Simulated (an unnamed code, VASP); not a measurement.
**GaP: VASP beside the unnamed code**

POSCAR

```
GaP
1.0
    3.4566600000      0.0000000000      0.0000000000
    0.0000000000      3.4566600000      0.0000000000
    0.0000000000      0.0000000000      2.8025600000
Ga P
1 1
Direct
    0.0000000000      0.0000000000      0.0000000000
    0.5000000000      0.5000000000      0.5000000000
```

File INCAR.step1:

```
SYSTEM = GaP
ALGO = Normal
EDIFF = 1E-5
ENCUT = 520
GGA = PE
ISIF = 2
ISMEAR = -1
LASPH = .TRUE.
LCHARG = .FALSE.
LREAL = .FALSE.
LWAVE = .TRUE.
NBANDS = 16
NELM = 80
PREC = Accurate
SIGMA = 0.05
```

INCAR.step2

```
SYSTEM = GaP
AEXX = 0.25
ALGO = Normal
EDIFF = 1E-6
ENCUT = 520
ISIF = 2
ISMEAR = -1
ISTART = 1
LASPH = .TRUE.
LCHARG = .FALSE.
LHFCALC = .TRUE.
LMIXTAU = .TRUE.
LREAL = .FALSE.
LWAVE = .FALSE.
METAGGA = R2SCAN
NBANDS = 16
NELM = 80
PREC = Accurate
PRECFOCK = Normal
SIGMA = 0.05
```

KPOINTS

```
k-points
0
G
  4 4 5
  0 0 0
```

The input input:

```
crystal:
  lattice:
    - [3.45666, 0.0, 0.0]
    - [0.0, 3.45666, 0.0]
    - [0.0, 0.0, 2.80256]
  atoms:
    - { symbol: Ga, position: [0.0, 0.0, 0.0] }
    - { symbol: P, position: [0.5, 0.5, 0.5] }
hamiltonian:
  xc: r2scan0
  pseudopotentials: { kind: paw }
kpoints:
  mp_grid: { grid: [4, 4, 5] }
scf:
  occupations: { method: fermi_dirac, width: 0.05 }
output:
  forces: true
  stress: true
  eigenvalues: true
  write_density: true
  write_potential: true
  elf: true
  volumetric_format: npy
```

Alike in both runs: task single point; functional r2SCAN0; k mesh 4 × 4 × 5; occupations fermi-dirac, width 0.05 eV; no spin polarisation.

|  | VASP | unnamed code |
| --- | --- | --- |
| version | VASP 6.6.1 | unnamed code |
| potentials or method | VASP PAW PBE potentials, release 64 (Ga_d, P) | unnamed-code PAW |
| plane-wave cutoff (eV) | 520 | 500 |
| valence electrons in the cell | 18 | 18 |

```tsv
	VASP	unnamed code	unnamed code less VASP
gap on the k mesh at the Fermi level (eV)	none	none	-
pressure (GPa)	-1.9	-1.9	0.00
traceless stress, the component that is largest in VASP (GPa)	12.44	10.09	-2.346
```

VASP's potentials were made for PBE, not for r2SCAN0. A gap of «none» marks a metal or a gap that the smearing closes.

The k mesh is coarse, so the values compare programs but aren't converged.

Run times:

- unnamed code: 18 s of wall time on 1 NVIDIA H100 GPU, with 2 threads of an AMD EPYC 7R13 (Zen 3).

Each time is that of a single run on a shared host, so it is rough. A run may also have computed things that aren't shown. The unnamed code was a development build.
